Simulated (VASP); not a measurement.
# Si4W (I-43m) in VASP: relaxation of cell and atoms with PBE

Aim: the relaxation of cell and atoms of Si4W with PBE.

Program: VASP 6.6.1. These are calculated values, not measurements. Logs are shortened: lines on timing, memory, paths and dates and some standing lists are left out, and cuts for length are marked.

### 1 The cell of the first run

The structure is cubic, space group I-43m (No. 217). Conventional cell: a = 5.503 Å, b = 5.503 Å, c = 5.503 Å, α = 90.00°, β = 90.00°, γ = 90.00°. Si (site symmetry 3m) has 1 W at 1.89 Å within 2.5 Å. Within 2.5 Å of W (site symmetry -43m) lie 4 Si at 1.89 Å.

The cell was generated, and may not be a known phase.

### 2 Relaxation of cell and atoms, PBE

Contents of INCAR:

```
PREC = Accurate
ENCUT = 500
EDIFF = 1E-7
ISMEAR = 0
SIGMA = 0.2
LREAL = F
LASPH = T
NELM = 120
ALGO = Normal
ISIF = 3
LWAVE = F
LCHARG = F
GGA = PE
IBRION = 2
NSW = 36
EDIFFG = -0.08
GGA_COMPAT = F
NELMIN = 4
```

Contents of KPOINTS:

```
Automatic mesh
0
Gamma
  4 4 4
```

Contents of POSCAR:

```
Si4W
1.0
   -2.7514051500      2.7514051500      2.7514051500
    2.7514051500     -2.7514051500      2.7514051500
    2.7514051500      2.7514051500     -2.7514051500
Si W
4 1
Direct
    0.3969421000      0.3969421000      0.3969421000
    0.0000000000      0.0000000000      0.6030579000
    0.0000000000      0.6030579000      0.0000000000
    0.6030579000      0.0000000000      0.0000000000
    0.0000000000      0.0000000000      0.0000000000
```

Potentials or basis: VASP PAW PBE potentials, release 64 (Si, W_sv).

The run is started by

```console
$ cat potpaw_PBE.64/Si/POTCAR potpaw_PBE.64/W_sv/POTCAR > POTCAR
$ mpirun -np 1 vasp_std > vasp.out
```

OUTCAR:

```text
PREC = Accurate
   ENCUT = 500
   EDIFF = 1E-7
   ISMEAR = 0
   LREAL = F
   LASPH = T
   NELM = 120
   ISIF = 3
   GGA = PE
   IBRION = 2
   NSW = 36
   EDIFFG = -0.08
   NELMIN = 4

 ion  position               nearest neighbor table
   1  0.397  0.397  0.397-   5 1.89   3 2.87   4 2.87   2 2.87   3 2.87   4 2.87   2 2.87   5 2.87
                             3 3.09   4 3.09   2 3.09
   2  0.000  0.000  0.603-   5 1.89   3 2.87   1 2.87   4 2.87   3 2.87   4 2.87   1 2.87   5 2.87
                             4 3.09   1 3.09   3 3.09
   3  0.000  0.603  0.000-   5 1.89   2 2.87   1 2.87   4 2.87   2 2.87   4 2.87   1 2.87   5 2.87
                             1 3.09   4 3.09   2 3.09
   4  0.603  0.000  0.000-   5 1.89   2 2.87   1 2.87   3 2.87   1 2.87   2 2.87   3 2.87   5 2.87
                             1 3.09   3 3.09   2 3.09
   5  0.000  0.000  0.000-   1 1.89   2 1.89   3 1.89   4 1.89   3 2.87   2 2.87   4 2.87   1 2.87

  LATTYP: Found a body centered cubic cell.
 ALAT       =     5.5028103000

  Lattice vectors:

 A1 = (  -2.7514051500,   2.7514051500,   2.7514051500)
 A2 = (   2.7514051500,  -2.7514051500,   2.7514051500)
 A3 = (   2.7514051500,   2.7514051500,  -2.7514051500)

Analysis of symmetry for initial positions (statically):
=====================================================================
 Subroutine PRICEL returns:
 Original cell was already a primitive cell.

 Routine SETGRP: Setting up the symmetry group for a
 body centered cubic supercell.

 Subroutine GETGRP returns: Found 24 space group operations
 (whereof 24 operations were pure point group operations)
 out of a pool of 48 trial point group operations.

The static configuration has the point symmetry T_d .

Analysis of symmetry for dynamics (positions and initial velocities):
=====================================================================
 Subroutine PRICEL returns:
 Original cell was already a primitive cell.

 Routine SETGRP: Setting up the symmetry group for a
 body centered cubic supercell.

 Subroutine GETGRP returns: Found 24 space group operations
 (whereof 24 operations were pure point group operations)
 out of a pool of 48 trial point group operations.

The dynamic configuration has the point symmetry T_d .

 Subroutine INISYM returns: Found 24 space group operations
 (whereof 24 operations are pure point group operations),
 and found     1 'primitive' translations

----------------------------------------------------------------------------------------

                                     Primitive cell

  volume of cell :      83.3151

  direct lattice vectors                    reciprocal lattice vectors
    -2.751405150  2.751405150  2.751405150     0.000000000  0.181725327  0.181725327
     2.751405150 -2.751405150  2.751405150     0.181725327  0.000000000  0.181725327
     2.751405150  2.751405150 -2.751405150     0.181725327  0.181725327  0.000000000

  length of vectors
     4.765573512  4.765573512  4.765573512     0.256998422  0.256998422  0.256998422

  position of ions in fractional coordinates (direct lattice)
     0.396942100  0.396942100  0.396942100
     0.000000000  0.000000000  0.603057900
     0.000000000  0.603057900  0.000000000
     0.603057900  0.000000000  0.000000000
     0.000000000  0.000000000  0.000000000

  ion indices of the primitive-cell ions
   primitive index   ion index
                 1           1
                 2           2
                 3           3
                 4           4
                 5           5

----------------------------------------------------------------------------------------

 KPOINTS: Automatic mesh

Automatic generation of k-mesh.
 Grid dimensions read from file:
 generate k-points for:    4    4    4

 Generating k-lattice:

  Cartesian coordinates                     Fractional coordinates (reciprocal lattice)
     0.000000000  0.045431332  0.045431332     0.250000000  0.000000000  0.000000000
     0.045431332  0.000000000  0.045431332     0.000000000  0.250000000  0.000000000
     0.045431332  0.045431332  0.000000000     0.000000000  0.000000000  0.250000000

  Length of vectors
     0.064249605  0.064249605  0.064249605

  Shift w.r.t. Gamma in fractional coordinates (k-lattice)
     0.000000000  0.000000000  0.000000000

 Subroutine IBZKPT returns following result:
 ===========================================

 Found      8 irreducible k-points:

 Following reciprocal coordinates:
            Coordinates               Weight
  0.000000  0.000000  0.000000      1.000000
  0.250000  0.000000  0.000000     12.000000
  0.500000  0.000000  0.000000      6.000000
  0.250000  0.250000  0.000000     24.000000
  0.250000  0.250000  0.250000      2.000000
 -0.250000  0.250000  0.250000      6.000000
  0.500000  0.500000  0.250000     12.000000
  0.500000  0.500000  0.500000      1.000000
   k-points           NKPTS =      8   k-points in BZ     NKDIM =      8   number of bands    NBANDS=     19
   number of dos      NEDOS =    301   number of ions     NIONS =      5
   total plane-waves  NPLWV =  46656
   dimension x,y,z NGX =    36 NGY =   36 NGZ =   36
   dimension x,y,z NGXF=    72 NGYF=   72 NGZF=   72
   ions per type =               4   1
   NGX,Y,Z   is equivalent  to a cutoff of  12.56, 12.56, 12.56 a.u.
   NGXF,Y,Z  is equivalent  to a cutoff of  25.12, 25.12, 25.12 a.u.
 SYSTEM =  unknown system
   PREC   = accura    normal or accurate (medium, high low for compatibility)
   ISTART =      0    job   : 0-new  1-cont  2-samecut
   ICHARG =      2    charge: 1-file 2-atom 10-const
   ISPIN  =      1    spin polarized calculation?
   LNONCOLLINEAR =      F non collinear calculations
   LSORBIT =      F    spin-orbit coupling
   LASPH  =      T    aspherical Exc in radial PAW
   ENCUT  =  500.0 eV  36.75 Ry    6.06 a.u.   8.69  8.69  8.69*2*pi/ulx,y,z
   NELM   =    120;   NELMIN=  4; NELMDL= -5     # of ELM steps
   EDIFF  = 0.1E-06   stopping-criterion for ELM
   LREAL  =      F    real-space projection
   EDIFFG = -.8E-01   stopping-criterion for IOM
   NSW    =     36    number of steps for IOM
   IBRION =      2    ionic relax: 0-MD 1-quasi-New 2-CG
   NFREE  =      1    steps in history (QN), initial steepest desc. (CG)
   ISIF   =      3    stress and relaxation
   ISYM   =      2    0-nonsym 1-usesym 2-fastsym
   POTIM  = 0.5000    time-step for ionic-motion
   TEBEG  =    0.0;   TEEND  =   0.0 temperature during run
   PSTRESS=    0.0 pullay stress
   NELECT =      30.0000    total number of electrons
   NUPDOWN=      -1.0000    fix difference up-down
   EMIN   =  10.00;   EMAX   =-10.00  energy-range for DOS
   EFERMI =   0.00;   METHOD = LEGACY
   ISMEAR =     0;   SIGMA  =   0.20  broadening in eV -4-tet -1-fermi 0-gaus
   EFERMI_NEDOS =   21; number of points for ismear=-14 and -15
   IALGO  =     38    algorithm
   IMIX   =      4    mixing-type and parameters
     AMIX     =   0.40;   BMIX     =  1.00
     AMIX_MAG =   1.60;   BMIX_MAG =  1.00
  volume/ion in A,a.u.               =      16.66       112.45
  Fermi-wavevector in a.u.,A,eV,Ry     =   1.164682  2.200930 18.456088  1.356484
  Thomas-Fermi vector in A             =   2.301217
   LORBIT       =      0    0 simple, 1 ext, 2 COOP (PROOUT), +10 PAW based schemes
   GGA     = PE    functional components
   LHFCALC =     F    Hartree Fock is set to
   AEXX    =    0.0000 exact exchange contribution
   IVDW    =     0    specifies the selected vdW correction
   LEPSILON=     F    determine dielectric tensor
   LRPA    =     F    only Hartree local field effects (RPA)
 conjugate gradient relaxation of ions
 non-spin polarized calculation
 Gauss-broadening in eV      SIGMA  =   0.20
  energy-cutoff  :      500.00
  volume of cell :       83.32
 maximum number of plane-waves:      2130
 NGX is ok and might be reduce to    36

--------------------------------------- Ionic step        1  -------------------------------------------

 number of electron      29.9999996 magnetization

 Free energy of the ion-electron system (eV)
  ---------------------------------------------------
  ext. energy  EPLUGINS =         0.00000000
  ---------------------------------------------------
  free energy    TOTEN  =       -17.71329120 eV

  energy without entropy =      -17.65586758  energy(sigma->0) =      -17.68457939

------------------------ aborting loop because EDIFF is reached ----------------------------------------

  FORCE on cell =-STRESS in cart. coord.  units (eV):
  Direction    XX          YY          ZZ          XY          YZ          ZX
  --------------------------------------------------------------------------------------
  -------------------------------------------------------------------------------------
  Total       35.9006644     35.9006644     35.9006644     -0.0000000     -0.0000000      0.0000000
  in kB      690.3819678    690.3819678    690.3819678     -0.0000000     -0.0000000      0.0000000
  external PRESSURE =     690.3819678 kB  Pullay stress =       0.0000000 kB
[... 98 lines left out ...]
  FREE ENERGIE OF THE ION-ELECTRON SYSTEM (eV)
  ---------------------------------------------------
  free  energy   TOTEN  =       -23.9013679228 eV

  energy  without entropy=      -23.7703583594  energy(sigma->0) =      -23.83586314

 E-fermi :   2.1898     XC(G=0):  -8.0064

 val. band max:        2.1797080183   @ k =   0.2500   0.0000   0.0000
 cond. band min:       2.2723756898   @ k =   0.2500   0.2500   0.0000
 fundamental gap:      0.0926676716
 Fermi energy:         2.1897733481

 k-point     1 :       0.0000    0.0000    0.0000
  band No.  band energies     occupation
      1     -72.5011      2.00000
      2     -36.5900      2.00000
      3     -36.5900      2.00000
      4     -36.5900      2.00000
      5      -6.5027      2.00000
      6      -3.9291      2.00000
[... 153 lines left out ...]
      6      -4.8724      2.00000
[... 11 lines left out ...]
     18       3.6311      0.00000
     19       3.6311      0.00000

 E-fermi :   6.1218     XC(G=0):  -9.8582

 val. band max:        6.1020954885   @ k =  -0.2500   0.2500   0.2500
 cond. band min:       6.1470790540   @ k =   0.5000   0.0000   0.0000
 fundamental gap:      0.0449835655
 Fermi energy:         6.1218338077

 k-point     1 :       0.0000    0.0000    0.0000
  band No.  band energies     occupation
      1     -68.2349      2.00000
      2     -32.5059      2.00000
      3     -32.5059      2.00000
      4     -32.5059      2.00000
      5      -5.1106      2.00000
      6      -0.5719      2.00000
[... 153 lines left out ...]
      6      -1.9871      2.00000
[... 11 lines left out ...]
     18       8.5002      0.00000
     19       8.5002      0.00000

[... ionic steps 4 to 10 ...]

--------------------------------------- Ionic step       11  -------------------------------------------

 number of electron      30.0000004 magnetization

------------------------ aborting loop because EDIFF is reached ----------------------------------------
[... 73 lines left out ...]
--------------------------------------- Ionic step       13  -------------------------------------------

 number of electron      30.0000005 magnetization

 Free energy of the ion-electron system (eV)
  ---------------------------------------------------
  ext. energy  EPLUGINS =         0.00000000
  ---------------------------------------------------
  free energy    TOTEN  =       -32.71832623 eV

  energy without entropy =      -32.65700886  energy(sigma->0) =      -32.68766754

 E-fermi :   8.0242     XC(G=0): -10.5961

 val. band max:        7.9715346056   @ k =   0.2500   0.2500   0.2500
 cond. band min:       8.1126951002   @ k =   0.5000   0.5000   0.2500
 fundamental gap:      0.1411604946
 Fermi energy:         8.0242406264

 k-point     1 :       0.0000    0.0000    0.0000
  band No.  band energies     occupation
      1     -66.2249      2.00000
      2     -30.6067      2.00000
      3     -30.6067      2.00000
      4     -30.6067      2.00000
      5      -4.4239      2.00000
      6       0.8806      2.00000
[... 197 lines left out ...]
  FREE ENERGIE OF THE ION-ELECTRON SYSTEM (eV)
  ---------------------------------------------------
  free  energy   TOTEN  =       -32.7183262272 eV

  energy  without entropy=      -32.6570088602  energy(sigma->0) =      -32.68766754

 reached required accuracy - stopping structural energy minimisation
```

It took 3.8 min on 1 thread of Intel Xeon 8481C, shared host; peak memory 0.22 GiB.

What came out:

```
Free energy                           : -32.7183 eV
Relaxed volume                        : 17.88 Å³/atom
Relaxed cell                          : a = 4.879 Å, b = 4.879 Å, c = 4.879 Å, α = 109.47°, β = 109.47°, γ = 109.47°
Space group after relaxing (to 0.1 Å) : Im-3m (No. 229)
Energy gained by relaxing             : 3001.0 meV/atom
Ionic steps                           : 13
Pressure after relaxing               : -0.2 GPa
Largest force after relaxing          : 0.032 eV/Å
Band gap on the k mesh                : zero (bands 15 and 16 overlap by 3.78 eV)
```

Forces in eV/Å, atoms in the order of the input:
```
Si   0.018  0.018  0.018
Si  -0.018 -0.018  0.018
Si  -0.018  0.018 -0.018
Si   0.018 -0.018 -0.018
W    0.000  0.000  0.000
```

Step by step:
```csv
step,energy change (eV),largest force (eV/Å),pressure (GPa),volume (Å³)
1,0.0000,17.4006,69.04,83.32
2,-5.2582,1.2282,-11.92,203.35
3,-6.1881,0.9618,-13.73,186.86
4,-7.3352,0.6307,-15.59,171.07
5,-12.6546,0.2753,-17.55,121.98
6,-13.4483,2.9151,-4.52,101.42
7,-13.6039,1.5701,-11.24,108.22
8,-13.6214,1.8879,-9.70,106.31
9,-14.7973,1.2929,-1.91,92.34
10,-14.9460,0.6497,3.30,86.69
11,-14.9949,0.3291,0.29,88.99
12,-15.0024,0.0783,0.92,88.36
13,-15.0050,0.0319,-0.20,89.39
```

Final structure:
```xyz
5
Lattice="-2.8168 2.8168 2.8168 2.8168 -2.8168 2.8168 2.8168 2.8168 -2.8168" Properties=species:S:1:pos:R:3 pbc="T T T"
Si    1.4075    1.4075    1.4075
Si    1.4093    1.4093   -1.4093
Si    1.4093   -1.4093    1.4093
Si   -1.4093    1.4093    1.4093
W     0.0000    0.0000    0.0000
```

Caveat: the k points lie up to 0.39 Å⁻¹ apart in the final cell, too coarse for converged energies and pressures of a metal; spin-orbit coupling is left out, which moves the levels of the heavy elements.

The gap in the log of VASP goes by the Fermi energy; the results here count the filled bands.